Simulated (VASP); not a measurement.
# H17C36 in VASP: further runs

The runs below take H17C36 through single point, with PBEsol.

Everything below comes from runs of VASP 6.6.1. Logs are shortened: lines on timing, memory, paths and dates and some standing lists are left out, and cuts for length are marked.

### 1 The cell of the first run

The cell holds a slab with vacuum, 53 atoms: a = 7.573 Å, b = 7.573 Å, c = 17.776 Å, α = 90.00°, β = 90.00°, γ = 60.00°.

### 2 Single point, PBEsol, collinear spin

INCAR reads:

```
SYSTEM = H17C36
  ALGO = Normal
  EDIFF = 1E-7
  ENCUT = 520
  GGA = PS
  ISIF = 2
  ISMEAR = 0
  ISPIN = 2
  LASPH = .True.
  LCHARG = .False.
  LORBIT = 11
  LREAL = Auto
  LUSENCCL = .False.
  LWAVE = .False.
  MAGMOM = 0 0 0 0 0 0 0 0 0 0 0 0 0 0 0 0 0 0 0 0 0 0 0 0 0 0 0 0 0 0 0 0 0 0 0 0 0 0 0 0 0 0 0 0 0 0.3 0 0 0 0 0 0 0
  NBANDS = 116
  NELM = 150
  PREC = Accurate
  SIGMA = 0.02
```

KPOINTS reads:

```
k-points
0
Gamma
  2 2 1
  0 0 0
```

POSCAR reads:

```
H17C36
1.0
    7.5731140000      0.0000000000      0.0000000000
    3.7865570000      6.5585090000      0.0000000000
    0.0000000000      0.0000000000     17.7764260000
H C
17 36
Direct
    0.1111111721      0.1111110772      0.0562542774
    0.4444444614      0.1111110772      0.0562542774
    0.7777777507      0.1111110772      0.0562542774
    0.1111110586      0.4444444614      0.0562542774
    0.4444443479      0.4444444614      0.0562542774
    0.7777777693      0.4444444614      0.0562542774
    0.1111110772      0.7777778455      0.0562542774
    0.4444443665      0.7777778455      0.0562542774
    0.7777777879      0.7777778455      0.0562542774
    0.6658126438      0.0012161301      0.3244380507
   -0.0000706938      0.3315810042      0.3245748049
    0.3338341481      0.3337327127      0.3240396017
    0.6656403767      0.3335091863      0.3239786783
   -0.0008206834      0.6650699115      0.3244395133
    0.3346046586      0.6637770871      0.3243855092
    0.6675228539      0.6654024566      0.3241505351
    0.9673561283      0.6500860180      0.4106536376
    0.1111111721      0.1111110772      0.1181339826
    0.4444444614      0.1111110772      0.1181339826
    0.7777777507      0.1111110772      0.1181339826
    0.1111110586      0.4444444614      0.1181339826
    0.4444443479      0.4444444614      0.1181339826
    0.7777777693      0.4444444614      0.1181339826
    0.1111110772      0.7777778455      0.1181339826
    0.4444443665      0.7777778455      0.1181339826
    0.7777777879      0.7777778455      0.1181339826
   -0.1111110772      0.2222221545      0.1471209680
    0.2222222121      0.2222221545      0.1471209680
    0.5555556335      0.2222221545      0.1471209680
   -0.1111110586      0.5555555386      0.1471209680
    0.2222222307      0.5555555386      0.1471209680
    0.5555555200      0.5555555386      0.1471209680
   -0.1111111721      0.8888889228      0.1471209680
    0.2222221172      0.8888889228      0.1471209680
    0.5555555386      0.8888889228      0.1471209680
   -0.1109472802      0.2216072281      0.2348554766
    0.2224406428      0.2215328210      0.2349143185
    0.5554907330      0.2221393612      0.2340990253
   -0.1111672478      0.5551534655      0.2340868744
    0.2222935743      0.5553272855      0.2341304714
    0.5554848625      0.5554256310      0.2340878870
   -0.1108454710      0.8890975068      0.2352650640
    0.2218976320      0.8894169391      0.2361079218
    0.5549482963      0.8890618279      0.2349772108
   -0.0004119101      0.0004049701      0.2556188179
    0.3332100426      0.0003624299      0.2558789939
    0.6660484158      0.0007942354      0.2619808391
    0.0000452449      0.3328790126      0.2618807065
    0.3336894219      0.3331522454      0.2615604509
    0.6661742793      0.3332217734      0.2615158413
    0.0003100541      0.6658481371      0.2608081062
    0.3337611965      0.6655957932      0.2619748199
    0.6666715468      0.6660914851      0.2616181678
```

Potentials or basis: VASP PAW PBE potentials, release 64 (H, C).

The run is started by

```sh
> cat potpaw_PBE.64/H/POTCAR potpaw_PBE.64/C/POTCAR > POTCAR
> mpirun -np 1 vasp_std > vasp.out
```

OUTCAR:

```text
SYSTEM = H17C36
   EDIFF = 1E-7
   ENCUT = 520
   GGA = PS
   ISIF = 2
   ISMEAR = 0
   ISPIN = 2
   LASPH = .True.
   LORBIT = 11
   LREAL = Auto
   NELM = 150
   PREC = Accurate

 ion  position               nearest neighbor table
   1  0.111  0.111  0.056-  18 1.10
   2  0.444  0.111  0.056-  19 1.10
   3  0.778  0.111  0.056-  20 1.10
   4  0.111  0.444  0.056-  21 1.10
   5  0.444  0.444  0.056-  22 1.10
   6  0.778  0.444  0.056-  23 1.10
[... 8 lines left out ...]
  15  0.335  0.664  0.324-  52 1.11
  16  0.668  0.665  0.324-  53 1.11
  17  0.967  0.650  0.411-
  18  0.111  0.111  0.118-   1 1.10  28 1.55  34 1.55  27 1.55
  19  0.444  0.111  0.118-   2 1.10  35 1.55  28 1.55  29 1.55
  20  0.778  0.111  0.118-   3 1.10  29 1.55  33 1.55  27 1.55
  21  0.111  0.444  0.118-   4 1.10  30 1.55  31 1.55  28 1.55
  22  0.444  0.444  0.118-   5 1.10  31 1.55  32 1.55  29 1.55
  23  0.778  0.444  0.118-   6 1.10  30 1.55  32 1.55  27 1.55
[... 19 lines left out ...]
  43  0.222  0.889  0.236-  45 1.50  46 1.50  52 1.54  34 1.58
  44  0.555  0.889  0.235-  46 1.50  53 1.54  47 1.54  35 1.56
  45  1.000  0.000  0.256-  36 1.50  42 1.50  43 1.50
  46  0.333  0.000  0.256-  37 1.50  43 1.50  44 1.50
  47  0.666  0.001  0.262-  10 1.11  38 1.53  44 1.54  42 1.54
  48  0.000  0.333  0.262-  11 1.11  36 1.53  37 1.54  39 1.54
  49  0.334  0.333  0.262-  12 1.11  38 1.53  37 1.54  40 1.54
  50  0.666  0.333  0.262-  13 1.11  38 1.53  36 1.54  41 1.54
  51  0.000  0.666  0.261-  14 1.13  40 1.53  39 1.53  42 1.53
  52  0.334  0.666  0.262-  15 1.11  40 1.54  41 1.54  43 1.54
  53  0.667  0.666  0.262-  16 1.11  41 1.54  39 1.54  44 1.54

  LATTYP: Found a hexagonal cell.
 ALAT       =     7.5731139049
 C/A-ratio  =     2.3473073590

  Lattice vectors:

 A1 = (  -3.7865570000,  -6.5585090000,   0.0000000000)
 A2 = (   7.5731140000,   0.0000000000,   0.0000000000)
 A3 = (   0.0000000000,   0.0000000000,  17.7764260000)

Analysis of symmetry for initial positions (statically):
=====================================================================
 Subroutine PRICEL returns:
 Original cell was already a primitive cell.

 Routine SETGRP: Setting up the symmetry group for a
 hexagonal supercell.

 Subroutine GETGRP returns: Found  1 space group operations
 (whereof  1 operations were pure point group operations)
 out of a pool of 24 trial point group operations.

The static configuration has the point symmetry C_1 .

[... 242 lines left out ...]
 maximum number of plane-waves:     23770
   NGX = 29   NGY = 29   NGZ = 67

 number of electron     161.0000002 magnetization       0.9999988

 Free energy of the ion-electron system (eV)
  ---------------------------------------------------
  ext. energy  EPLUGINS =         0.00000000
  ---------------------------------------------------
  free energy    TOTEN  =      -400.00018152 eV

  energy without entropy =     -400.00018151  energy(sigma->0) =     -400.00018152

 E-fermi :  -0.6185     XC(G=0):  -4.7399

 val. band max:       -0.6899402143   @ k =   0.0000   0.5000   0.0000
 cond. band min:      -0.5471078443   @ k =   0.0000   0.0000   0.0000
 fundamental gap:      0.1428323700
 Fermi energy:        -0.6185054537

 spin component 1

 k-point     1 :       0.0000    0.0000    0.0000
  band No.  band energies     occupation
      1     -21.1404      1.00000
      2     -18.5967      1.00000
      3     -18.5927      1.00000
      4     -18.4817      1.00000
      5     -18.4298      1.00000
      6     -18.3919      1.00000
[... 369 lines left out ...]
     91       4.6700      0.00000
     92       4.7844      0.00000
 Fermi energy:        -0.6185054537

 spin component 2

 k-point     1 :       0.0000    0.0000    0.0000
  band No.  band energies     occupation
      1     -21.1072      1.00000
      2     -18.5751      1.00000
      3     -18.5034      1.00000
      4     -18.4678      1.00000
      5     -18.4003      1.00000
      6     -18.3713      1.00000
[... 369 lines left out ...]
     91       4.6803      0.00000
     92       4.8136      0.00000
 [bands above 92 left out]

------------------------ aborting loop because EDIFF is reached ----------------------------------------

  FORCE on cell =-STRESS in cart. coord.  units (eV):
  Direction    XX          YY          ZZ          XY          YZ          ZX
  --------------------------------------------------------------------------------------
  -------------------------------------------------------------------------------------
  Total       -5.2911426     -5.2361145     -2.1959673      0.0879680      0.8491134      0.2409871
  in kB       -9.6014315     -9.5015763     -3.9848537      0.1596287      1.5408210      0.4373009
  external PRESSURE =      -7.6959538 kB  Pullay stress =       0.0000000 kB

 VOLUME and BASIS-vectors are now :
 -----------------------------------------------------------------------------
  energy-cutoff  :      520.00
  volume of cell :      882.93
      direct lattice vectors                 reciprocal lattice vectors
     7.573114000  0.000000000  0.000000000     0.132046078 -0.076236840  0.000000000
     3.786557000  6.558509000  0.000000000     0.000000000  0.152473680  0.000000000
     0.000000000  0.000000000 17.776426000     0.000000000  0.000000000  0.056254277

 POSITION                                       TOTAL-FORCE (eV/Angst)
 -----------------------------------------------------------------------------------
      1.26219      0.72872      1.00000         0.003932     -0.013319     -0.264433
      3.78656      0.72872      1.00000        -0.008871      0.000300     -0.333908
      6.31093      0.72872      1.00000         0.005859     -0.024761     -0.270035
      2.52437      2.91489      1.00000         0.003839     -0.017008     -0.354869
      5.04874      2.91489      1.00000         0.001734     -0.012222     -0.354988
      7.57311      2.91489      1.00000        -0.011247     -0.033240     -0.353489
[... 45 lines left out ...]
      5.04793      4.36532      4.65698         0.006254     -0.120874      0.100710
      7.57097      4.36857      4.65064        -0.011524     -0.006629      0.134786
 -----------------------------------------------------------------------------------
    total drift:                               -0.005298      0.016638      0.072916

  FREE ENERGIE OF THE ION-ELECTRON SYSTEM (eV)
  ---------------------------------------------------
  free  energy   TOTEN  =      -400.0001815225 eV

  energy  without entropy=     -400.0001815143  energy(sigma->0) =     -400.00018152

 total charge

# of ion       s       p       d       tot
------------------------------------------
    1        0.640   0.043   0.000   0.683
    2        0.642   0.043   0.000   0.686
    3        0.640   0.043   0.000   0.684
    4        0.643   0.043   0.000   0.686
    5        0.643   0.043   0.000   0.687
    6        0.642   0.043   0.000   0.686
[... 45 lines left out ...]
   52        0.831   1.758   0.000   2.589
   53        0.831   1.759   0.000   2.590
--------------------------------------------------
tot         40.383  63.275   0.000 103.658

 magnetization (x)

# of ion       s       p       d       tot
------------------------------------------
    1        0.001  -0.000   0.000   0.001
    2        0.001  -0.000   0.000   0.001
    3        0.000   0.000   0.000   0.000
    4        0.002   0.000   0.000   0.002
    5       -0.000   0.000   0.000   0.000
    6        0.000   0.000   0.000   0.000
[... 45 lines left out ...]
   52        0.001   0.003   0.000   0.004
   53        0.001   0.004   0.000   0.005
--------------------------------------------------
tot          0.065   0.468   0.000   0.534
```

It took 8 min on 1 × NVIDIA H100 80GB with 1 thread of AMD EPYC 7R13 (Zen 3), shared host; peak memory 2.1 GiB.

What came out:

```
Free energy                                           : -400.0002 eV
Largest force                                         : 1.704 eV/Å
Band gap on the k mesh                                : 0.14 eV (least direct gap 0.25 eV)
Net moment                                            : 1.00 μB per cell
Site moments                                          : H +0.00, -0.00, +0.01 (each value once); C -0.00, +0.01, +0.00, +0.03, +0.02, -0.01, +0.39 (each value once) μB
Valence electrons inside the program's atomic spheres : H 0.68, 0.69, 0.67, 0.64, 0.41 (each value once); C 2.58, 2.54, 2.55, 2.56, 2.53, 2.57, 2.51, 2.52, 2.59, 2.60 (each value once)
```

Forces on the atoms (eV/Å):
```
H    0.004 -0.013 -0.264
H   -0.009  0.000 -0.334
H    0.006 -0.025 -0.270
H    0.004 -0.017 -0.355
H    0.002 -0.012 -0.355
H   -0.011 -0.033 -0.353
H    0.013  0.021 -0.253
H   -0.032  0.031 -0.309
H    0.045  0.026 -0.312
H    0.035 -0.075 -0.030
H    0.042  0.135 -0.142
H   -0.019  0.030  0.000
H    0.012  0.007 -0.001
H   -0.164  0.042  0.404
H   -0.014  0.013 -0.012
H    0.046 -0.008 -0.003
H    0.196  0.143 -0.188
C    0.014  0.026  1.523
C   -0.001 -0.012  1.373
C   -0.004  0.071  1.457
C   -0.010  0.068  1.324
C    0.007 -0.001  1.261
C   -0.004  0.144  1.336
C   -0.063 -0.069  1.558
C    0.148 -0.079  1.512
C   -0.113 -0.150  1.517
C   -0.042 -0.047 -1.433
C    0.041  0.100 -1.174
C   -0.029  0.027 -0.880
C   -0.088 -0.099 -0.987
C    0.058 -0.118 -0.947
C   -0.033 -0.039 -0.885
C    0.223  0.000 -1.539
C   -0.119  0.072 -1.698
C    0.065 -0.019 -1.183
C    0.004 -0.052  0.430
C   -0.022  0.021  0.022
C   -0.006 -0.031 -0.057
C    0.052  0.093 -0.099
C   -0.107  0.073 -0.066
C    0.048  0.049 -0.052
C    0.228 -0.100  1.024
C   -0.092  0.071  0.775
C    0.015 -0.064 -0.020
C   -0.249 -0.065 -1.303
C    0.156 -0.029 -0.284
C   -0.101  0.113  0.067
C    0.077  0.009  0.238
C    0.036 -0.013  0.105
C   -0.097  0.033  0.064
C   -0.142 -0.120 -0.435
C    0.006 -0.121  0.101
C   -0.012 -0.007  0.135
```

Levels at points of the mesh, in eV from the valence-band top:
Spin up:
```tsv
k point	band 77	band 78	band 79	band 80	band 81	band 82	band 83	band 84	band 85	band 86
(0.00, 0.00, 0.00)	-2.14	-0.72	-0.71	-0.49	-0.15	0.14	2.76	4.01	4.72	4.73
(0.50, 0.00, 0.00)	-2.56	-1.73	-1.63	-0.39	-0.01	0.28	3.35	3.37	4.20	4.56
(0.50, 0.50, 0.00)	-2.57	-1.71	-1.65	-0.39	-0.02	0.29	3.36	3.37	4.27	4.56
(0.00, 0.50, 0.00)	-2.56	-1.77	-1.58	-0.32	-0.02	0.25	3.36	3.36	4.28	4.56
```
Spin down:
```
           k point  band 77  band 78  band 79  band 80  band 81  band 82  band 83  band 84
(0.00, 0.00, 0.00)    -2.12    -0.70    -0.69    -0.10     0.19     1.03     2.80     4.05
(0.50, 0.00, 0.00)    -2.55    -1.70    -1.62    -0.02     0.31     1.23     3.37     3.40
(0.50, 0.50, 0.00)    -2.56    -1.70    -1.62    -0.03     0.31     1.24     3.38     3.39
(0.00, 0.50, 0.00)    -2.55    -1.73    -1.57     0.00     0.31     1.23     3.38     3.39
```

Caveat: the k points lie up to 0.48 Å⁻¹ apart; there is no dipole correction, which matters where the two faces differ; the PAW data sets were made with another functional, which shifts forces and pressure a little.

(Continued in part 2 of 2.)
